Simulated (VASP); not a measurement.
The system is Ca4Ge3.

```
Ca Ge
1.0
     6.00492    0.00000    0.00000
    -3.00246    5.20041    0.00000
     0.00000    0.00000    5.96103
Ca Ge
4 3
Direct
  0.00000 0.00000 0.26033
  0.00000 0.00000 0.73967
  0.33333 0.66667 0.50000
  0.66667 0.33333 0.50000
  0.00000 0.50000 0.00000
  0.50000 0.00000 0.00000
  0.50000 0.50000 0.00000
```

The cell was generated, and may not be a known phase.

| Item | Value |
| --- | --- |
| Program | VASP 6.6.1 |
| Task | relaxation of cell and atoms |
| Functional | PBE |
| Potentials or basis | VASP PAW PBE potentials, release 64 (Ca_sv, Ge_d) |
| Cutoff | 600 eV |
| k mesh | 3 × 3 × 4 |
| Occupations | gaussian, width 0.1 eV |
| Spin | no spin polarisation |

At the start: pressure -0.4 GPa; volume 26.59 Å³/atom.

Problem. How do energy, volume and symmetry change on relaxing?

Solution. Over 5 steps the energy falls by 52.4 meV/atom and the volume is 26.18 Å³/atom (-1.6 %); space group P6/mmm (No. 191, to 0.1 Å) before and after.

The path:
```
step  energy change (eV)  largest force (eV/Å)  pressure (GPa)  volume (Å³)
   1              0.0000                2.0527           -0.36       186.15
   2             -0.2995                0.9221           -0.20       184.55
   3             -0.3656                0.0598           -0.06       183.36
   4             -0.3658                0.0079           -0.04       183.44
   5             -0.3671                0.0095            0.02       183.23
```

Final structure:
```
Ca Ge
1.0
     5.97333    0.00000    0.00000
    -2.98667    5.17306    0.00000
     0.00000    0.00000    5.92962
Ca Ge
4 3
Direct
  0.00000 0.00000 0.23192
  0.00000 0.00000 0.76808
  0.33333 0.66667 0.50000
  0.66667 0.33333 0.50000
  0.00000 0.50000 0.00000
  0.50000 0.00000 0.00000
  0.50000 0.50000 0.00000
```

Caveat: the k points lie up to 0.40 Å⁻¹ apart in the final cell, too coarse for converged energies and pressures of a metal.

A run of the PBE cell relaxation behind this (7 atoms in its input) needed 14 min (wall time) on one MPI rank of Intel Xeon 6975P-C (Granite Rapids). Launch command: `mpirun -np 1 vasp_std > vasp.out`. The host was shared, so the time is rough.
